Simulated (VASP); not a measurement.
Pb: single point with PBEsol

The system is Pb.

```
CELL_PARAMETERS angstrom
-1.86057 1.86057 1.86057
1.86057 -1.86057 1.86057
1.86057 1.86057 -1.86057
ATOMIC_POSITIONS crystal
Pb 0.00000 0.00000 0.00000
```

This isn't the form of Pb at room conditions, which is fcc.

```json
{"Program": "VASP 6.6.1", "Task": "single point", "Functional": "PBEsol", "Potentials or basis": "VASP PAW PBE potentials, release 64 (Pb_d)", "Cutoff": "500 eV", "k mesh": "15 × 15 × 15", "Occupations": "gaussian, width 0.1 eV", "Spin": "no spin polarisation"}
```

```
Pressure               : 9.9 GPa
Band gap on the k mesh : zero (bands 7 and 8 overlap by 11.76 eV)
```

Levels at points of the mesh, in eV from the Fermi level:
```tsv
k point	band 3	band 4	band 5	band 6	band 7	band 8	band 9	band 10	band 11	band 12
(0.00, 0.00, 0.00)	-17.23	-16.85	-16.85	-12.99	9.24	9.24	9.24	11.32	11.32	11.32
```

Wall time 12 s on 1 thread of Intel Xeon 8481C, on a shared host, peak memory 0.16 GiB.

Caveat: the cell stands under pressure; the PAW data sets were made with another functional, which shifts forces and pressure a little; spin-orbit coupling is left out, which moves the levels of the heavy elements.
